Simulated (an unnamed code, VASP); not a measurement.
# HfTe2W2: VASP beside the unnamed code

```
CELL_PARAMETERS angstrom
4.54847 0.00000 0.00000
-2.27424 3.93909 0.00000
0.00000 0.00000 6.44967
ATOMIC_POSITIONS crystal
Hf 0.00000 0.00000 0.00000
Te 0.66667 0.33333 0.31503
Te 0.33333 0.66667 0.68497
W 0.66667 0.33333 0.86781
W 0.33333 0.66667 0.13219
```

Change from the starting cell: species swapped into the SrAl2Ge2 type (P-3m1, No. 164).

Alike in both runs: functional PBE; k mesh 6 × 6 × 2; occupations gaussian, width 0.1 eV; no spin polarisation.

The unnamed code relaxed the structure, and its values are those at the end. VASP's run is a single point on that final structure, the one shown.

|  | VASP | unnamed code |
| --- | --- | --- |
| version | VASP 6.6.1 | unnamed code |
| potentials or method | VASP PAW PBE potentials, release 64 (Hf_pv, Te, W_sv) | scalar-relativistic, plane waves, PAW |
| plane-wave cutoff (eV) | 520 | 420 |
| valence electrons in the cell | 50 | 86 |

The unnamed code gave:

* gap on the k mesh at the Fermi level (eV): none
* pressure (GPa): 0.0
* rms of the force components (eV/Å): 0.010

Estimate VASP's values.

gap on the k mesh at the Fermi level (eV): none; pressure (GPa): -0.1; rms of the force components (eV/Å): 0.011.

A gap of «none» marks a metal or a gap that the smearing closes. With one functional, cell and mesh, what is left measures potentials, basis and numerics. VASP's potentials hold 50 valence electrons a cell and the unnamed code's 86, so a difference there can come from the potentials and not from the codes.

The k mesh is coarse, so the values compare programs but aren't converged. Neither program's run includes spin-orbit coupling.

Cost of the runs:

|  | VASP | unnamed code |
| --- | --- | --- |
| wall time | not given | 104 s |
| run on | 1 core | 1 thread |
| processor | AMD EPYC 9R45 (Zen 5) | Intel Xeon Platinum 8259CL (Skylake/Cascade Lake) |
| launch command | `mpirun -np 1 vasp_std > vasp.out` | `dft run input.yaml --threads 1 --pin off --max-ram 2560MiB --backend cpu --events-out ev --progress --plain --runs-dir out` |

Each time is that of a single run on a host shared with other jobs, which can slow it. The unnamed code's time covers its whole relaxation, of 14 steps. The unnamed code was a development build. These times show the scale of the cost.
